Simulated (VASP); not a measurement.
# ZnCu (Pmmm) in VASP: notebook

The runs below take ZnCu through single point, with PBEsol.

Everything below comes from runs of VASP 6.6.1. Logs are shortened: lines on timing, memory, paths and dates and some standing lists are left out, and cuts for length are marked.

### Step 1. The cell of the first run

Symmetry: Pmmm, No. 47, orthorhombic system. The conventional cell has a = 2.472 Å, b = 2.908 Å, c = 3.344 Å, α = 90.00°, β = 90.00°, γ = 90.00°. Zn (site symmetry mmm) has 6 Zn at 2.47 to 3.34 Å and 8 Cu at 2.54 Å within 3.4 Å. Cu (site symmetry mmm) has 6 Cu at 2.47 to 3.34 Å and 8 Zn at 2.54 Å within 3.4 Å.

### Step 2. Single point, PBEsol (normal strain along x -0.1500, normal strain along y +0.1500)

INCAR

```
  ALGO = Fast
  EDIFF = 1E-6
  ENCUT = 520
  GGA = PS
  ISIF = 2
  ISMEAR = 0
  LASPH = True
  LCHARG = False
  LREAL = False
  LWAVE = False
  NBANDS = 18
  NELM = 80
  PREC = Accurate
  SIGMA = 0.15
```

KPOINTS

```
k-points
0
Gamma
  16 16 16
```

POSCAR

```
ZnCu
1.0
    2.4715719748      0.0000000000      0.0000000000
    0.0000000000      3.3438914954      0.0000000000
    0.0000000000      0.0000000000      2.9077317351
Zn Cu
1 1
Direct
    0.5000000000      0.5000000000      0.5000000000
    0.0000000000      0.0000000000      0.0000000000
```

Potentials or basis: VASP PAW PBE potentials, release 64 (Zn, Cu).

Run with:

```sh
$ cat potpaw_PBE.64/Zn/POTCAR potpaw_PBE.64/Cu/POTCAR > POTCAR
$ mpirun -np 1 vasp_std > vasp.out
```

OUTCAR:

```text
EDIFF = 1E-6
   ENCUT = 520
   GGA = PS
   ISIF = 2
   ISMEAR = 0
   LASPH = True
   LREAL = False
   NELM = 80
   PREC = Accurate

 ion  position               nearest neighbor table
   1  0.500  0.500  0.500-   2 2.54   2 2.54   2 2.54   2 2.54   2 2.54   2 2.54   2 2.54   2 2.54

   2  0.000  0.000  0.000-   1 2.54   1 2.54   1 2.54   1 2.54   1 2.54   1 2.54   1 2.54   1 2.54

  LATTYP: Found a simple orthorhombic cell.
 ALAT       =     2.4715719748
 B/A-ratio  =     1.1764705883
 C/A-ratio  =     1.3529411765

  Lattice vectors:

 A1 = (  -2.4715719748,   0.0000000000,   0.0000000000)
 A2 = (   0.0000000000,   0.0000000000,   2.9077317351)
 A3 = (   0.0000000000,   3.3438914954,   0.0000000000)

Analysis of symmetry for initial positions (statically):
=====================================================================
 Subroutine PRICEL returns:
 Original cell was already a primitive cell.

 Routine SETGRP: Setting up the symmetry group for a
 simple orthorhombic supercell.

 Subroutine GETGRP returns: Found  8 space group operations
 (whereof  8 operations were pure point group operations)
 out of a pool of  8 trial point group operations.

The static configuration has the point symmetry D_2h.

Analysis of symmetry for dynamics (positions and initial velocities):
=====================================================================
 Subroutine PRICEL returns:
 Original cell was already a primitive cell.

 Routine SETGRP: Setting up the symmetry group for a
 simple orthorhombic supercell.

 Subroutine GETGRP returns: Found  8 space group operations
 (whereof  8 operations were pure point group operations)
 out of a pool of  8 trial point group operations.

The dynamic configuration has the point symmetry D_2h.

 Subroutine INISYM returns: Found  8 space group operations
 (whereof  8 operations are pure point group operations),
 and found     1 'primitive' translations

----------------------------------------------------------------------------------------

                                     Primitive cell

  volume of cell :      24.0314

  direct lattice vectors                    reciprocal lattice vectors
     2.471571975  0.000000000  0.000000000     0.404600801  0.000000000  0.000000000
     0.000000000  3.343891495  0.000000000     0.000000000  0.299052766  0.000000000
[... 83 lines left out ...]
   ENCUT  =  520.0 eV  38.22 Ry    6.18 a.u.   4.60  6.22  5.41*2*pi/ulx,y,z
   NELM   =     80;   NELMIN=  2; NELMDL= -5     # of ELM steps
   EDIFF  = 0.1E-05   stopping-criterion for ELM
   LREAL  =      F    real-space projection
   EDIFFG = 0.1E-04   stopping-criterion for IOM
   NSW    =      0    number of steps for IOM
   IBRION =     -1    ionic relax: 0-MD 1-quasi-New 2-CG
   NFREE  =      0    steps in history (QN), initial steepest desc. (CG)
   ISIF   =      2    stress and relaxation
   ISYM   =      2    0-nonsym 1-usesym 2-fastsym
   POTIM  = 0.5000    time-step for ionic-motion
   TEBEG  =    0.0;   TEEND  =   0.0 temperature during run
   PSTRESS=    0.0 pullay stress
   NELECT =      23.0000    total number of electrons
   NUPDOWN=      -1.0000    fix difference up-down
   EMIN   =  10.00;   EMAX   =-10.00  energy-range for DOS
   EFERMI =   0.00;   METHOD = LEGACY
   ISMEAR =     0;   SIGMA  =   0.15  broadening in eV -4-tet -1-fermi 0-gaus
   EFERMI_NEDOS =   21; number of points for ismear=-14 and -15
   IALGO  =     68    algorithm
   IMIX   =      4    mixing-type and parameters
     AMIX     =   0.40;   BMIX     =  1.00
     AMIX_MAG =   1.60;   BMIX_MAG =  1.00
  volume/ion in A,a.u.               =      12.02        81.09
  Fermi-wavevector in a.u.,A,eV,Ry     =   1.613334  3.048758 35.413861  2.602845
  Thomas-Fermi vector in A             =   2.708420
   LORBIT       =      0    0 simple, 1 ext, 2 COOP (PROOUT), +10 PAW based schemes
   GGA     = PS    functional components
   LHFCALC =     F    Hartree Fock is set to
   AEXX    =    0.0000 exact exchange contribution
   IVDW    =     0    specifies the selected vdW correction
   LEPSILON=     F    determine dielectric tensor
   LRPA    =     F    only Hartree local field effects (RPA)
 non-spin polarized calculation
 RMM-DIIS sequential band-by-band and
 Gauss-broadening in eV      SIGMA  =   0.15
  energy-cutoff  :      520.00
  volume of cell :       24.03
 maximum number of plane-waves:       665
   NGX =  9   NGY = 13   NGZ = 11

 number of electron      22.9999966 magnetization

 Free energy of the ion-electron system (eV)
  ---------------------------------------------------
  ext. energy  EPLUGINS =         0.00000000
  ---------------------------------------------------
  free energy    TOTEN  =        -5.96881735 eV

  energy without entropy =       -5.96305709  energy(sigma->0) =       -5.96593722

 E-fermi :   5.9894     XC(G=0): -12.9048

 val. band max:        5.9864212960   @ k =   0.4375   0.1875   0.5000
 cond. band min:       5.9955490412   @ k =   0.3750   0.3750   0.4375
 fundamental gap:      0.0091277452
 Fermi energy:         5.9893709597

 k-point     1 :       0.0000    0.0000    0.0000
  band No.  band energies     occupation
      1      -4.9197      2.00000
      2      -2.3975      2.00000
      3      -2.1157      2.00000
      4      -1.5274      2.00000
      5      -1.1746      2.00000
      6      -1.0813      2.00000
[... 481 lines left out ...]
      5      -1.3959      2.00000
      6      -1.3814      2.00000
[... 10 lines left out ...]
     17      19.3506      0.00000
     18      25.5710      0.00000

 [... further k-points ...]

------------------------ aborting loop because EDIFF is reached ----------------------------------------

  FORCE on cell =-STRESS in cart. coord.  units (eV):
  Direction    XX          YY          ZZ          XY          YZ          ZX
  --------------------------------------------------------------------------------------
  -------------------------------------------------------------------------------------
  Total        2.7990858      0.3749137     -0.2421128      0.0000000      0.0000000     -0.0000000
  in kB      186.6152022     24.9955174    -16.1416759      0.0000000      0.0000000     -0.0000000
  external PRESSURE =      65.1563479 kB  Pullay stress =       0.0000000 kB

 VOLUME and BASIS-vectors are now :
 -----------------------------------------------------------------------------
  energy-cutoff  :      520.00
  volume of cell :       24.03
      direct lattice vectors                 reciprocal lattice vectors
     2.471571975  0.000000000  0.000000000     0.404600801  0.000000000  0.000000000
     0.000000000  3.343891495  0.000000000     0.000000000  0.299052766  0.000000000
     0.000000000  0.000000000  2.907731735     0.000000000  0.000000000  0.343910681

 POSITION                                       TOTAL-FORCE (eV/Angst)
 -----------------------------------------------------------------------------------
      1.23579      1.67195      1.45387         0.000000      0.000000      0.000000
      0.00000      0.00000      0.00000         0.000000      0.000000      0.000000
 -----------------------------------------------------------------------------------
    total drift:                                0.000000     -0.000000      0.000000

  FREE ENERGIE OF THE ION-ELECTRON SYSTEM (eV)
  ---------------------------------------------------
  free  energy   TOTEN  =        -5.9688173457 eV

  energy  without entropy=       -5.9630570911  energy(sigma->0) =       -5.96593722
```

OSZICAR:

```text
N       E                     dE             d eps       ncg     rms          rms(c)
DAV:   1     0.113742860888E+03    0.11374E+03   -0.11324E+04 28364   0.216E+03
DAV:   2    -0.251714910205E+01   -0.11626E+03   -0.11155E+03 26364   0.302E+02
DAV:   3    -0.733768225959E+01   -0.48205E+01   -0.47822E+01 29612   0.763E+01
DAV:   4    -0.737624375530E+01   -0.38561E-01   -0.38546E-01 30462   0.633E+00
DAV:   5    -0.737672908156E+01   -0.48533E-03   -0.48531E-03 29852   0.723E-01    0.111E+01
RMM:   6    -0.719300687573E+01    0.18372E+00   -0.10692E+01 30535   0.535E+01    0.742E+00
RMM:   7    -0.598188276808E+01    0.12111E+01   -0.26658E+00 29938   0.253E+01    0.271E+00
RMM:   8    -0.597583546517E+01    0.60473E-02   -0.38160E-02 30782   0.321E+00    0.123E+00
RMM:   9    -0.596996267218E+01    0.58728E-02   -0.16837E-02 30763   0.202E+00    0.313E-01
RMM:  10    -0.596867714111E+01    0.12855E-02   -0.69108E-03 31739   0.104E+00    0.769E-02
RMM:  11    -0.596881517205E+01   -0.13803E-03   -0.13800E-03 33989   0.503E-01    0.709E-02
RMM:  12    -0.596881544661E+01   -0.27455E-06   -0.64335E-04 33697   0.265E-01    0.414E-02
RMM:  13    -0.596881120123E+01    0.42454E-05   -0.19019E-04 32474   0.190E-01    0.160E-02
RMM:  14    -0.596881558421E+01   -0.43830E-05   -0.71855E-05 30357   0.647E-02    0.522E-03
RMM:  15    -0.596881686871E+01   -0.12845E-05   -0.14894E-05 29053   0.395E-02    0.113E-03
RMM:  16    -0.596881790467E+01   -0.10360E-05   -0.48408E-06 26205   0.235E-02    0.694E-03
RMM:  17    -0.596881734570E+01    0.55897E-06   -0.18893E-06 24556   0.196E-02
   1 F= -.59688173E+01 E0= -.59659372E+01  d E =-.576025E-02
```

stdout:

```text
POSCAR found type information on POSCAR ZnCu
 POSCAR found :  2 types and       2 ions
 scaLAPACK will be used
 -----------------------------------------------------------------------------
|                                                                             |
|                                                                             |
|     You enforced a specific xc type in the INCAR file but a different       |
|     I HOPE YOU KNOW WHAT YOU ARE DOING!                                     |
|                                                                             |
 -----------------------------------------------------------------------------

 LDA part: xc-table for (Slater+PW92), standard interpolation
 POSCAR, INCAR and KPOINTS ok, starting setup
 FFT: planning ... GRIDC
 FFT: planning ... GRID_SOFT
 FFT: planning ... GRID
 WAVECAR not read
 entering main loop
WARNING in EDDRMM: call to ZHEGV failed, returncode =   6  3     17
WARNING in EDDRMM: call to ZHEGV failed, returncode =   6  3     18
WARNING in EDDRMM: call to ZHEGV failed, returncode =   6  3     16
WARNING in EDDRMM: call to ZHEGV failed, returncode =   8  4     16
WARNING in EDDRMM: call to ZHEGV failed, returncode =   6  3     15
```

It took 2.5 min on 1 thread of AMD EPYC 9R45 (Zen 5), shared host; peak memory 0.38 GiB.

What came out:

| Quantity | Value |
| --- | --- |
| Free energy | -5.9688 eV |
| Pressure | 6.5 GPa |
| Band gap on the k mesh | zero (an odd number of electrons rules out a gap without spin polarisation) |

Stress tensor (GPa, compression positive):
```
18.66  0.00  0.00
 0.00  2.50  0.00
 0.00  0.00 -1.61
```

Levels at points of the mesh, in eV from the Fermi level:
```tsv
k point	band 8	band 9	band 10	band 11	band 12	band 13	band 14	band 15	band 16	band 17
(0.00, 0.00, 0.00)	-3.71	-2.98	-2.69	-2.59	1.79	6.10	7.24	11.70	13.14	18.76
(0.50, 0.00, 0.00)	-3.67	-3.62	-3.46	-3.06	-0.86	9.93	10.07	11.20	11.93	13.76
(0.00, 0.50, 0.00)	-4.27	-3.49	-2.98	-2.88	-2.62	10.45	11.27	13.03	14.44	17.08
(0.50, 0.50, 0.00)	-3.30	-2.95	-2.55	-2.09	-1.46	2.39	3.11	14.83	15.95	16.30
(0.00, 0.00, 0.50)	-4.22	-3.99	-2.87	-2.74	-2.12	8.00	8.25	9.60	10.75	18.38
(0.50, 0.00, 0.50)	-3.12	-3.07	-2.28	-1.06	-0.67	3.70	4.26	11.67	12.74	12.90
(0.00, 0.50, 0.50)	-3.19	-2.93	-2.86	-2.74	-2.71	0.60	0.86	20.01	21.00	21.19
(0.50, 0.50, 0.50)	-4.29	-2.81	-2.27	3.48	4.03	4.93	4.95	5.00	5.42	6.10
```

Caveat: the cell differs from its parent crystal (normal strain along x -0.1500, normal strain along y +0.1500); the stress differs along the axes, from -2 to 19 GPa; the PAW data sets were made with another functional, which shifts forces and pressure a little.

### Step 3. Single point, PBEsol (normal strain along x -0.0750, normal strain along y +0.0750)

INCAR

```
PREC = Accurate
ENCUT = 520
EDIFF = 1E-6
ISMEAR = 0
SIGMA = 0.15
LREAL = F
LASPH = T
NELM = 80
ALGO = Fast
ISIF = 2
LWAVE = F
LCHARG = F
GGA = PS
NBANDS = 18
```

KPOINTS

```
regular mesh
0
Gamma
  16 16 16
```

POSCAR

```
ZnCu
1.0
    2.6896518550      0.0000000000      0.0000000000
    0.0000000000      3.1258116152      0.0000000000
    0.0000000000      0.0000000000      2.9077317351
Zn Cu
1 1
Direct
    0.5000000000      0.5000000000      0.5000000000
    0.0000000000      0.0000000000      0.0000000000
```

Potentials or basis: VASP PAW PBE potentials, release 64 (Zn, Cu).

Run with:

```sh
$ cat potpaw_PBE.64/Zn/POTCAR potpaw_PBE.64/Cu/POTCAR > POTCAR
$ mpirun -np 1 vasp_std > vasp.out
```

It took 2 min on 1 thread of AMD EPYC 9R45 (Zen 5), shared host; peak memory 0.39 GiB.

It converged, with:

| Quantity | Value |
| --- | --- |
| Free energy | -6.0785 eV |
| Pressure | 1.6 GPa |
| Band gap on the k mesh | zero (an odd number of electrons rules out a gap without spin polarisation) |

Stress tensor (GPa, compression positive):
```
 4.03  0.00  0.00
 0.00  0.93  0.00
 0.00  0.00 -0.23
```

Levels at points of the mesh, in eV from the Fermi level:
```tsv
k point	band 8	band 9	band 10	band 11	band 12	band 13	band 14	band 15	band 16	band 17
(0.00, 0.00, 0.00)	-3.64	-2.88	-2.78	-2.71	3.86	6.27	9.35	9.40	11.75	15.16
(0.50, 0.00, 0.00)	-3.74	-3.70	-3.45	-2.99	-1.49	10.68	11.04	12.41	12.83	13.28
(0.00, 0.50, 0.00)	-3.99	-3.42	-3.13	-2.77	-2.53	11.24	11.94	13.50	14.08	14.78
(0.50, 0.50, 0.00)	-3.06	-2.93	-2.55	-2.13	-1.82	2.02	2.45	14.43	15.80	15.97
(0.00, 0.00, 0.50)	-3.93	-3.68	-3.13	-2.85	-2.06	9.81	10.24	11.73	12.82	14.79
(0.50, 0.00, 0.50)	-3.11	-3.01	-2.42	-1.58	-1.41	2.71	3.15	12.67	14.02	14.11
(0.00, 0.50, 0.50)	-2.87	-2.84	-2.70	-2.62	-2.48	1.23	1.49	16.68	18.09	18.17
(0.50, 0.50, 0.50)	-4.39	-2.67	-2.40	4.01	4.13	4.31	4.54	4.71	4.83	5.31
```

Caveat: the cell differs from its parent crystal (normal strain along x -0.0750, normal strain along y +0.0750); the PAW data sets were made with another functional, which shifts forces and pressure a little.

### Step 4. Single point, PBEsol (normal strain along x +0.0750, normal strain along y +0.1500)

INCAR

```
SYSTEM = ZnCu
PREC = Accurate ; ENCUT = 520
EDIFF = 1E-6 ; ISMEAR = 0
SIGMA = 0.15 ; LREAL = .False.
LASPH = .True. ; NELM = 100
ALGO = Fast ; ISIF = 2
LWAVE = .False. ; LCHARG = .False.
GGA = PS ; NBANDS = 18
```

KPOINTS

```
regular mesh
0
Gamma
  16 16 16
  0 0 0
```

POSCAR

```
ZnCu
1.0
    3.1258116152      0.0000000000      0.0000000000
    0.0000000000      3.3438914954      0.0000000000
    0.0000000000      0.0000000000      2.9077317351
Zn Cu
1 1
Direct
    0.5000000000      0.5000000000      0.5000000000
    0.0000000000      0.0000000000      0.0000000000
```

Run with:

```sh
$ cat potpaw_PBE.64/Zn/POTCAR potpaw_PBE.64/Cu/POTCAR > POTCAR
$ mpirun -np 1 vasp_std > vasp.out
```

It took 2.9 min on 1 thread of AMD EPYC 9R45 (Zen 5), shared host; peak memory 0.46 GiB.

Results (log left out):

- Free energy: -5.7318 eV
- Pressure: -16.1 GPa
- Band gap on the k mesh: zero (an odd number of electrons rules out a gap without spin polarisation)

Stress tensor (GPa, compression positive):
```
-16.63   0.00   0.00
  0.00 -16.30   0.00
  0.00   0.00 -15.34
```

Levels at points of the mesh, in eV from the Fermi level:
| k point | band 10 | band 11 | band 12 | band 13 | band 14 | band 15 |
| --- | --- | --- | --- | --- | --- | --- |
| (0.00, 0.00, 0.00) | -2.37 | -2.32 | 3.70 | 5.61 | 7.86 | 8.01 |
| (0.50, 0.00, 0.00) | -2.60 | -2.40 | -1.82 | 8.52 | 9.05 | 10.28 |
| (0.00, 0.50, 0.00) | -2.60 | -2.34 | -2.15 | 9.67 | 10.42 | 11.86 |
| (0.50, 0.50, 0.00) | -2.28 | -1.79 | -1.67 | 0.56 | 0.90 | 13.93 |
| (0.00, 0.00, 0.50) | -2.81 | -2.49 | -1.41 | 9.20 | 9.68 | 10.78 |
| (0.50, 0.00, 0.50) | -2.10 | -1.00 | -0.85 | 1.68 | 2.25 | 10.90 |
| (0.00, 0.50, 0.50) | -2.19 | -1.43 | -1.17 | 1.16 | 1.68 | 12.24 |
| (0.50, 0.50, 0.50) | -2.08 | 2.84 | 3.52 | 3.75 | 4.10 | 4.11 |

Caveat: the cell differs from its parent crystal (normal strain along x +0.0750, normal strain along y +0.1500); the cell stands under tension; the PAW data sets were made with another functional, which shifts forces and pressure a little.

### Step 5. The runs side by side

| cell | gap on the mesh (eV) | pressure (GPa) |
| --- | --- | --- |
| a = 2.472, b = 3.344, c = 2.908 Å, 2 atoms | none | 6.5 |
| a = 2.690, b = 3.126, c = 2.908 Å, 2 atoms | none | 1.6 |
| a = 3.126, b = 3.344, c = 2.908 Å, 2 atoms | none | -16.1 |

Alike in all rows: task single point; level PBEsol; potentials or basis VASP PAW PBE potentials, release 64 (Zn, Cu); no spin polarisation; k mesh 16 × 16 × 16; cutoff (eV) 520; smearing gaussian 0.15 eV.

Caveats: the PAW data sets were made with another functional, which shifts forces and pressure a little; the stress differs along the axes, from -2 to 19 GPa (at least some runs); the cell stands under tension (at least some runs).

Absolute energies hang on the potentials; compare differences alone.
